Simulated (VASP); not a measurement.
Crystal: GaAs.

```
CELL_PARAMETERS angstrom
4.18021 0.00000 0.00000
0.00000 5.91172 0.00000
0.00000 0.00000 3.97155
ATOMIC_POSITIONS crystal
Ga 0.00000 0.00000 0.00000
Ga 0.50000 0.50000 0.49999
As 0.50000 0.25000 0.00000
As 0.00000 0.75000 0.49999
```

Base run:

| Property | Result |
| --- | --- |
| Program | VASP 6.6.1 |
| Functional | PBE |
| Potentials or basis | VASP PAW PBE potentials, release 64 (Ga_d, As) |
| Cutoff | 500 eV |
| k mesh | 8 × 6 × 10 |
| Occupations | gaussian, width 0.01 eV |
| Spin | no spin polarisation |

Its results: band gap on the k mesh 0.06 eV; pressure -1.6 GPa; largest force 0.269 eV/Å.

**Question.** The run is repeated on the same cell with these changes: k mesh from 8 × 6 × 10 to 4 × 4 × 4; occupations from gaussian, width 0.01 eV to gaussian, width 0.1 eV. What comes out?

**Answer.** Band gap on the k mesh 0.13 eV; pressure -1.3 GPa; largest force 0.291 eV/Å.

Caveats: semilocal functionals underestimate gaps, and a narrow one can read as zero; the stress differs along the axes, from -4 to 2 GPa (at least some runs); the stress differs along the axes, from -4 to 3 GPa (at least some runs).

A k mesh can miss the band edges.

Of two timed runs behind this (PBE single point; inputs of 4 atoms), the shorter needed 87 s of wall time and the longer 6.2 min, on one MPI rank of Intel Xeon 8259CL. Launch command: `mpirun -np 1 vasp_std > vasp.out`. The hosts were shared with other jobs.
